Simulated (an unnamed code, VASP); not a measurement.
**One calculation of MgF2, two programs**

Contents of INCAR:

```
SYSTEM = MgF2
PREC = Accurate ; ENCUT = 600
EDIFF = 1E-6 ; ISMEAR = 0
SIGMA = 0.02 ; LREAL = .False.
LASPH = .True. ; NELM = 120
ALGO = Normal ; ISIF = 2
LWAVE = .False. ; LCHARG = .True.
GGA = PS ; LELF = .True.
LVHAR = .True. ; NBANDS = 15
GGA_COMPAT = .False.
```

KPOINTS

```
regular mesh
0
Gamma
  8 8 8
  0 0 0
```

The input POSCAR:

```
MgF2
1.0
    0.0000000000      2.9216737146      2.9216737146
    2.9216737146      0.0000000000      2.9216737146
    2.9216737146      2.9216737146      0.0000000000
Mg F
1 2
Direct
    0.0000000000      0.0000000000      0.0000000000
    0.2500000000      0.2500000000      0.2500000000
    0.7500000000      0.7500000000      0.7500000000
```

Input for the unnamed code:

```yaml
crystal:
  lattice:
    - [0.0, 2.9216737146, 2.9216737146]
    - [2.9216737146, 0.0, 2.9216737146]
    - [2.9216737146, 2.9216737146, 0.0]
  atoms:
    - { symbol: Mg, position: [0.0, 0.0, 0.0] }
    - { symbol: F, position: [0.25, 0.25, 0.25] }
    - { symbol: F, position: [0.75, 0.75, 0.75] }
basis:
  ecutwfc: 420
kpoints:
  mp_grid: { grid: [8, 8, 8] }
hamiltonian:
  xc: pbesol
scf:
  occupations: { method: gaussian, width: 0.02 }
output:
  forces: true
  stress: true
  eigenvalues: true
```

Alike in both runs: task single point; functional PBEsol; k mesh 8 × 8 × 8; occupations gaussian, width 0.02 eV; no spin polarisation.

```csv
,VASP,unnamed code
version,VASP 6.6.1,unnamed code
potentials or method,"VASP PAW PBE potentials, release 64 (Mg, F), cutoff 600 eV","scalar-relativistic, plane waves, PAW"
valence electrons in the cell,16,24
```

```tsv
	VASP	unnamed code	unnamed code less VASP
gap on the k mesh at the Fermi level (eV)	3.59	3.63	+0.036
least direct gap on the mesh (eV)	3.93	3.97	+0.034
pressure (GPa)	-19.9	-19.4	+0.47
```

VASP's potentials were made for PBE, not for PBEsol. The functional is the same, so the differences come from potentials, cutoffs and numerics. VASP's potentials hold 16 valence electrons a cell and the unnamed code's 24, so a difference there can come from the potentials and not from the codes.

Run times:

|  | unnamed code | VASP |
| --- | --- | --- |
| wall time | 2.5 s | not given |
| run on | 1 thread | 1 core |
| processor | not recorded | Intel Xeon 8259CL |
| launch command | `dft run input.yaml --threads 1 --pin off --max-ram 1331MiB --backend cpu --events-out ev --progress --plain --runs-dir out` | `mpirun -np 1 vasp_std > vasp.out` |

Each run was timed once on a host shared with other jobs, which can slow it. A run may also have computed things that aren't shown. The unnamed code was a development build. These times show the scale of the cost.
